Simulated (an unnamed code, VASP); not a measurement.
# BaTe in VASP and in the unnamed code

```xyz
2
Lattice="0.0000 3.4100 3.4100 3.4100 0.0000 3.4100 3.4100 3.4100 0.0000" Properties=species:S:1:pos:R:3 pbc="T T T"
Ba    0.0000    0.0000    0.0000
Te    3.4100    3.4100    3.4100
```

Alike in both runs: task single point; functional PBE; k mesh 3 × 3 × 3; occupations fermi-dirac, width 0.05 eV; no spin polarisation.

|  | VASP | unnamed code |
| --- | --- | --- |
| version | VASP 6.6.1 | unnamed code |
| potentials or method | VASP PAW PBE potentials, release 64 (Ba_sv, Te), cutoff 520 eV | all-electron LAPW, scalar-relativistic |

The unnamed code gave:

- pressure (GPa): 4.1

What did VASP give for the same quantities?

Pressure (GPa): 4.6.

The unnamed code ran all-electron here, and VASP with PAW potentials.

The k mesh is coarse, so the values compare programs but aren't converged. Spin-orbit coupling is off throughout.
